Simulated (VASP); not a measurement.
Input of a VASP 6.6.1 run:

The input POSCAR:

```
KTaO3
1.0
    3.9901311030      0.0000000000      0.0000000000
    0.0000000000      3.9901311030      0.0000000000
    0.0000000000      0.0000000000      4.1497363471
K Ta O
1 1 3
Direct
    0.0000000000      0.0000000000      0.0000000000
    0.5000000000      0.5000000000      0.5000000000
    0.5000000000      0.5000000000      0.0000000000
    0.5000000000      0.0000000000      0.5000000000
    0.0000000000      0.5000000000      0.5000000000
```

INCAR.step1

```
SYSTEM = KTaO3
PREC = Accurate
ENCUT = 770
ISMEAR = 0
SIGMA = 0.01
LREAL = .FALSE.
LASPH = .TRUE.
NELM = 120
NBANDS = 28
GGA = PE
ALGO = Normal
EDIFF = 1E-5
LWAVE = .TRUE.
LCHARG = .FALSE.
GGA_COMPAT = .FALSE.
```

INCAR.step2

```
SYSTEM = KTaO3
PREC = Accurate
ENCUT = 770
EDIFF = 1E-6
ISMEAR = 0
SIGMA = 0.01
LREAL = .FALSE.
LASPH = .TRUE.
NELM = 120
ALGO = Normal
ISIF = 2
LWAVE = .FALSE.
LCHARG = .FALSE.
METAGGA = R2SCAN
LMIXTAU = .TRUE.
NBANDS = 28
ISTART = 1
GGA_COMPAT = .FALSE.
```

KPOINTS

```
regular mesh
0
G
  6 6 6
  0 0 0
```

Potentials or basis: VASP PAW PBE potentials, release 64 (K_sv, Ta_sv_GW, O).

The run is started by

```console
$ cat potpaw_PBE.64/K_sv/POTCAR potpaw_PBE.64/Ta_sv_GW/POTCAR potpaw_PBE.64/O/POTCAR > POTCAR
$ cp INCAR.step1 INCAR
$ mpirun -np 1 vasp_std > vasp.out
$ cp INCAR.step2 INCAR
$ mpirun -np 1 vasp_std > vasp.out
```

**Question.** Predict the band gap on the k mesh.

**Answer.** 2.46 eV (least direct gap 3.09 eV).

**Question.** Estimate the pressure.

**Answer.** -6.9 GPa.

Stress tensor (GPa, compression positive):
```
 -2.89   0.00   0.00
  0.00  -2.89   0.00
  0.00   0.00 -15.00
```

Caveat: the cell differs from its parent crystal (uniaxial z strain +4.0%); the stress differs along the axes, from -15 to -3 GPa; the PAW data sets were made with another functional, which shifts forces and pressure a little; spin-orbit coupling is left out, which moves the levels of the heavy elements. A k mesh can miss the band edges.

The r2SCAN single point behind this (5 atoms in its input) needed 4.4 min on one MPI rank of Intel Xeon Platinum 8488C (Sapphire Rapids). The host was shared with other jobs, which can slow a run.
